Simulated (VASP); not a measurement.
# Ir4Pt3 (F-43m) in VASP: single point with PBE

Aim: the single point of Ir4Pt3 with PBE.

All numbers are computed with VASP 6.6.1; they aren't measurements. Logs are shortened: lines on timing, memory, paths and dates and some standing lists are left out, and cuts for length are marked.

## (1) The cell of the first run

It takes space group F-43m (No. 216, cubic). The conventional cell has a = 8.820 Å, b = 8.820 Å, c = 8.820 Å, α = 90.00°, β = 90.00°, γ = 90.00°. Within 3.1 Å of Ir (site symmetry 3m) lie 1 Pt at 2.32 Å and 3 Ir at 2.44 Å. Pt (site symmetry -43m) has 12 Ir at 3.75 Å and 8 Pt at 3.82 Å within 4.9 Å. Pt (site symmetry -43m) has 12 Ir at 3.61 Å and 10 Pt at 3.82 to 4.41 Å within 4.7 Å. Pt (site symmetry -43m) has 4 Ir at 2.32 Å within 3.1 Å.

The cell was generated, and may not be a known phase.

## (2) Single point, PBE

The input, INCAR:

```
SYSTEM = Ir4Pt3
PREC = Accurate
ENCUT = 570
EDIFF = 1E-6
ISMEAR = 0
SIGMA = 0.2
LREAL = .False.
LASPH = .True.
NELM = 120
ALGO = Normal
ISIF = 2
LWAVE = .False.
LCHARG = .False.
GGA = PE
NBANDS = 70
GGA_COMPAT = .False.
```

The input, KPOINTS:

```
Automatic mesh
0
Gamma
  4 4 4
  0 0 0
```

The input, POSCAR:

```
Ir4Pt3
1.0
    0.0000000000      4.4101781978      4.4101781978
    4.4101781978      0.0000000000      4.4101781978
    4.4101781978      4.4101781978      0.0000000000
Ir Pt
4 3
Direct
    0.0979639942      0.0979639942      0.0979639942
    0.0979639942      0.0979639942      0.7061080175
    0.0979639942      0.7061080175      0.0979639942
    0.7061080175      0.0979639942      0.0979639942
    0.5000000000      0.5000000000      0.5000000000
    0.7500000000      0.7500000000      0.7500000000
    0.2500000000      0.2500000000      0.2500000000
```

Potentials or basis: VASP PAW PBE potentials, release 64 (Ir_sv_GW, Pt_sv_GW).

Run with:

```sh
$ cat potpaw_PBE.64/Ir_sv_GW/POTCAR potpaw_PBE.64/Pt_sv_GW/POTCAR > POTCAR
$ mpirun -np 1 vasp_std > vasp.out
```

OUTCAR:

```text
SYSTEM = Ir4Pt3
   PREC = Accurate
   ENCUT = 570
   EDIFF = 1E-6
   ISMEAR = 0
   LREAL = .False.
   LASPH = .True.
   NELM = 120
   ISIF = 2
   GGA = PE

 ion  position               nearest neighbor table
   1  0.098  0.098  0.098-   7 2.32   3 2.44   4 2.44   2 2.44
   2  0.098  0.098  0.706-   7 2.32   3 2.44   4 2.44   1 2.44
   3  0.098  0.706  0.098-   7 2.32   2 2.44   4 2.44   1 2.44
   4  0.706  0.098  0.098-   7 2.32   2 2.44   3 2.44   1 2.44
   5  0.500  0.500  0.500-
   6  0.750  0.750  0.750-
   7  0.250  0.250  0.250-   1 2.32   2 2.32   3 2.32   4 2.32

  LATTYP: Found a face centered cubic cell.
 ALAT       =     8.8203563956

  Lattice vectors:

 A1 = (   0.0000000000,   4.4101781978,   4.4101781978)
 A2 = (   4.4101781978,   0.0000000000,   4.4101781978)
 A3 = (   4.4101781978,   4.4101781978,   0.0000000000)

Analysis of symmetry for initial positions (statically):
=====================================================================
 Subroutine PRICEL returns:
 Original cell was already a primitive cell.

 Routine SETGRP: Setting up the symmetry group for a
 face centered cubic supercell.

 Subroutine GETGRP returns: Found 24 space group operations
 (whereof 24 operations were pure point group operations)
 out of a pool of 48 trial point group operations.

The static configuration has the point symmetry T_d .

Analysis of symmetry for dynamics (positions and initial velocities):
=====================================================================
 Subroutine PRICEL returns:
 Original cell was already a primitive cell.

 Routine SETGRP: Setting up the symmetry group for a
 face centered cubic supercell.

 Subroutine GETGRP returns: Found 24 space group operations
 (whereof 24 operations were pure point group operations)
 out of a pool of 48 trial point group operations.

The dynamic configuration has the point symmetry T_d .

 Subroutine INISYM returns: Found 24 space group operations
 (whereof 24 operations are pure point group operations),
 and found     1 'primitive' translations

----------------------------------------------------------------------------------------

                                     Primitive cell

  volume of cell :     171.5530

  direct lattice vectors                    reciprocal lattice vectors
     0.000000000  4.410178198  4.410178198    -0.113374104  0.113374104  0.113374104
     4.410178198  0.000000000  4.410178198     0.113374104 -0.113374104  0.113374104
     4.410178198  4.410178198  0.000000000     0.113374104  0.113374104 -0.113374104

  length of vectors
     6.236933820  6.236933820  6.236933820     0.196369708  0.196369708  0.196369708

  position of ions in fractional coordinates (direct lattice)
     0.097963994  0.097963994  0.097963994
     0.097963994  0.097963994  0.706108017
     0.097963994  0.706108017  0.097963994
     0.706108017  0.097963994  0.097963994
     0.500000000  0.500000000  0.500000000
     0.750000000  0.750000000  0.750000000
     0.250000000  0.250000000  0.250000000

  ion indices of the primitive-cell ions
   primitive index   ion index
                 1           1
                 2           2
                 3           3
                 4           4
                 5           5
                 6           6
                 7           7

----------------------------------------------------------------------------------------

 KPOINTS: Automatic mesh

Automatic generation of k-mesh.
 Grid dimensions read from file:
 generate k-points for:    4    4    4

 Generating k-lattice:

  Cartesian coordinates                     Fractional coordinates (reciprocal lattice)
    -0.028343526  0.028343526  0.028343526     0.250000000  0.000000000  0.000000000
     0.028343526 -0.028343526  0.028343526     0.000000000  0.250000000  0.000000000
     0.028343526  0.028343526 -0.028343526     0.000000000  0.000000000  0.250000000

  Length of vectors
     0.049092427  0.049092427  0.049092427

  Shift w.r.t. Gamma in fractional coordinates (k-lattice)
     0.000000000  0.000000000  0.000000000

 Subroutine IBZKPT returns following result:
 ===========================================

 Found      8 irreducible k-points:

 Following reciprocal coordinates:
            Coordinates               Weight
  0.000000  0.000000  0.000000      1.000000
  0.250000  0.000000  0.000000      8.000000
  0.500000  0.000000  0.000000      4.000000
  0.250000  0.250000  0.000000      6.000000
  0.500000  0.250000  0.000000     24.000000
 -0.250000  0.250000  0.000000     12.000000
  0.500000  0.500000  0.000000      3.000000
 -0.250000  0.500000  0.250000      6.000000
   k-points           NKPTS =      8   k-points in BZ     NKDIM =      8   number of bands    NBANDS=     70
   number of dos      NEDOS =    301   number of ions     NIONS =      7
   total plane-waves  NPLWV = 125000
   dimension x,y,z NGX =    50 NGY =   50 NGZ =   50
   dimension x,y,z NGXF=   100 NGYF=  100 NGZF=  100
   ions per type =               4   3
   NGX,Y,Z   is equivalent  to a cutoff of  13.33, 13.33, 13.33 a.u.
   NGXF,Y,Z  is equivalent  to a cutoff of  26.66, 26.66, 26.66 a.u.
 SYSTEM =  Ir4Pt3
   PREC   = accura    normal or accurate (medium, high low for compatibility)
   ISTART =      0    job   : 0-new  1-cont  2-samecut
   ICHARG =      2    charge: 1-file 2-atom 10-const
   ISPIN  =      1    spin polarized calculation?
   LNONCOLLINEAR =      F non collinear calculations
   LSORBIT =      F    spin-orbit coupling
   LASPH  =      T    aspherical Exc in radial PAW
   ENCUT  =  570.0 eV  41.89 Ry    6.47 a.u.  12.14 12.14 12.14*2*pi/ulx,y,z
   NELM   =    120;   NELMIN=  2; NELMDL= -5     # of ELM steps
   EDIFF  = 0.1E-05   stopping-criterion for ELM
   LREAL  =      F    real-space projection
   EDIFFG = 0.1E-04   stopping-criterion for IOM
   NSW    =      0    number of steps for IOM
   IBRION =     -1    ionic relax: 0-MD 1-quasi-New 2-CG
   NFREE  =      0    steps in history (QN), initial steepest desc. (CG)
   ISIF   =      2    stress and relaxation
   ISYM   =      2    0-nonsym 1-usesym 2-fastsym
   POTIM  = 0.5000    time-step for ionic-motion
   TEBEG  =    0.0;   TEEND  =   0.0 temperature during run
   PSTRESS=    0.0 pullay stress
   NELECT =     122.0000    total number of electrons
   NUPDOWN=      -1.0000    fix difference up-down
   EMIN   =  10.00;   EMAX   =-10.00  energy-range for DOS
   EFERMI =   0.00;   METHOD = LEGACY
   ISMEAR =     0;   SIGMA  =   0.20  broadening in eV -4-tet -1-fermi 0-gaus
   EFERMI_NEDOS =   21; number of points for ismear=-14 and -15
   IALGO  =     38    algorithm
   IMIX   =      4    mixing-type and parameters
     AMIX     =   0.40;   BMIX     =  1.00
     AMIX_MAG =   1.60;   BMIX_MAG =  1.00
  volume/ion in A,a.u.               =      24.51       165.39
  Fermi-wavevector in a.u.,A,eV,Ry     =   1.461264  2.761388 29.052412  2.135292
  Thomas-Fermi vector in A             =   2.577616
   LORBIT       =      0    0 simple, 1 ext, 2 COOP (PROOUT), +10 PAW based schemes
   GGA     = PE    functional components
   LHFCALC =     F    Hartree Fock is set to
   AEXX    =    0.0000 exact exchange contribution
   IVDW    =     0    specifies the selected vdW correction
   LEPSILON=     F    determine dielectric tensor
   LRPA    =     F    only Hartree local field effects (RPA)
 non-spin polarized calculation
 Gauss-broadening in eV      SIGMA  =   0.20
  energy-cutoff  :      570.00
  volume of cell :      171.55
 maximum number of plane-waves:      5346
 NGX is ok and might be reduce to    50

 number of electron     121.9999999 magnetization

 Free energy of the ion-electron system (eV)
  ---------------------------------------------------
  ext. energy  EPLUGINS =         0.00000000
  ---------------------------------------------------
  free energy    TOTEN  =       -40.91868229 eV

  energy without entropy =      -40.63118768  energy(sigma->0) =      -40.77493499

 E-fermi :   4.5674     XC(G=0): -10.8394

 val. band max:        4.5660866452   @ k =  -0.2500   0.5000   0.2500
 cond. band min:       4.5695636370   @ k =   0.5000   0.5000   0.0000
 fundamental gap:      0.0034769918
 Fermi energy:         4.5674341429

 k-point     1 :       0.0000    0.0000    0.0000
  band No.  band energies     occupation
      1     -95.1931      2.00000
      2     -92.1786      2.00000
      3     -91.9586      2.00000
      4     -87.7482      2.00000
      5     -87.6598      2.00000
      6     -87.6598      2.00000
[... 62 lines left out ...]
     69       7.1364      0.00000
     70       7.1364      0.00000

 k-point     2 :       0.2500    0.0000    0.0000
  band No.  band energies     occupation
      1     -95.1935      2.00000
      2     -92.1790      2.00000
      3     -91.9591      2.00000
      4     -87.7487      2.00000
      5     -87.6602      2.00000
      6     -87.6602      2.00000
[... 62 lines left out ...]
     69       7.3395      0.00000
     70       7.3395      0.00000

 k-point     3 :       0.5000    0.0000    0.0000
  band No.  band energies     occupation
      1     -95.1938      2.00000
      2     -92.1792      2.00000
      3     -91.9593      2.00000
      4     -87.7493      2.00000
      5     -87.6603      2.00000
      6     -87.6603      2.00000
[... 62 lines left out ...]
     69       7.5841      0.00000
     70       7.9602      0.00000

 k-point     4 :       0.2500    0.2500    0.0000
  band No.  band energies     occupation
      1     -95.1937      2.00000
      2     -92.1791      2.00000
      3     -91.9592      2.00000
      4     -87.7490      2.00000
      5     -87.6603      2.00000
      6     -87.6603      2.00000
[... 62 lines left out ...]
     69       6.5566      0.00000
     70       8.5981      0.00000

 k-point     5 :       0.5000    0.2500    0.0000
  band No.  band energies     occupation
      1     -95.1936      2.00000
      2     -92.1791      2.00000
      3     -91.9591      2.00000
      4     -87.7492      2.00000
      5     -87.6603      2.00000
      6     -87.6603      2.00000
[... 62 lines left out ...]
     69       7.3239      0.00000
     70       8.4875      0.00000

 k-point     6 :      -0.2500    0.2500    0.0000
  band No.  band energies     occupation
      1     -95.1936      2.00000
      2     -92.1791      2.00000
      3     -91.9591      2.00000
      4     -87.7490      2.00000
      5     -87.6603      2.00000
      6     -87.6602      2.00000
[... 62 lines left out ...]
     69       7.3089      0.00000
     70       7.7522      0.00000

 k-point     7 :       0.5000    0.5000    0.0000
  band No.  band energies     occupation
      1     -95.1938      2.00000
      2     -92.1793      2.00000
      3     -91.9593      2.00000
      4     -87.7492      2.00000
      5     -87.6605      2.00000
      6     -87.6605      2.00000
[... 62 lines left out ...]
     69       6.4757      0.00000
     70       9.5159      0.00000

 k-point     8 :      -0.2500    0.5000    0.2500
  band No.  band energies     occupation
      1     -95.1934      2.00000
      2     -92.1789      2.00000
      3     -91.9589      2.00000
      4     -87.7491      2.00000
      5     -87.6602      2.00000
      6     -87.6601      2.00000
[... 62 lines left out ...]
     69       7.7802      0.00000
     70       8.3767      0.00000

------------------------ aborting loop because EDIFF is reached ----------------------------------------

  FORCE on cell =-STRESS in cart. coord.  units (eV):
  Direction    XX          YY          ZZ          XY          YZ          ZX
  --------------------------------------------------------------------------------------
  -------------------------------------------------------------------------------------
  Total       -0.7559543     -0.7559543     -0.7559543     -0.0000000      0.0000000      0.0000000
  in kB       -7.0600490     -7.0600490     -7.0600490     -0.0000000      0.0000000      0.0000000
  external PRESSURE =      -7.0600490 kB  Pullay stress =       0.0000000 kB

 VOLUME and BASIS-vectors are now :
 -----------------------------------------------------------------------------
  energy-cutoff  :      570.00
  volume of cell :      171.55
      direct lattice vectors                 reciprocal lattice vectors
     0.000000000  4.410178198  4.410178198    -0.113374104  0.113374104  0.113374104
     4.410178198  0.000000000  4.410178198     0.113374104 -0.113374104  0.113374104
     4.410178198  4.410178198  0.000000000     0.113374104  0.113374104 -0.113374104

 POSITION                                       TOTAL-FORCE (eV/Angst)
 -----------------------------------------------------------------------------------
      0.86408      0.86408      0.86408        -0.002923     -0.002923     -0.002923
      3.54610      3.54610      0.86408         0.002923      0.002923     -0.002923
      3.54610      0.86408      3.54610         0.002923     -0.002923      0.002923
      0.86408      3.54610      3.54610        -0.002923      0.002923      0.002923
      4.41018      4.41018      4.41018        -0.000000     -0.000000     -0.000000
      6.61527      6.61527      6.61527        -0.000000     -0.000000     -0.000000
      2.20509      2.20509      2.20509        -0.000000     -0.000000     -0.000000
 -----------------------------------------------------------------------------------
    total drift:                               -0.000005     -0.000005     -0.000005

  FREE ENERGIE OF THE ION-ELECTRON SYSTEM (eV)
  ---------------------------------------------------
  free  energy   TOTEN  =       -40.9186822925 eV

  energy  without entropy=      -40.6311876802  energy(sigma->0) =      -40.77493499
```

Wall time 9.7 min (1 thread of AMD EPYC 7R43 (Zen 3), shared host); peak memory 0.34 GiB.

What came out:

```yaml
Free_energy: -40.9187 eV
Pressure: -0.7 GPa
Largest_force: 0.005 eV/Å
Band_gap_on_the_k_mesh: zero (bands 61 and 62 overlap by 0.43 eV)
```

Forces in eV/Å, atoms in the order of the input:
```
Ir  -0.003 -0.003 -0.003
Ir   0.003  0.003 -0.003
Ir   0.003 -0.003  0.003
Ir  -0.003  0.003  0.003
Pt   0.000  0.000  0.000
Pt   0.000  0.000  0.000
Pt   0.000  0.000  0.000
```

Caveat: spin-orbit coupling is left out, which moves the levels of the heavy elements.
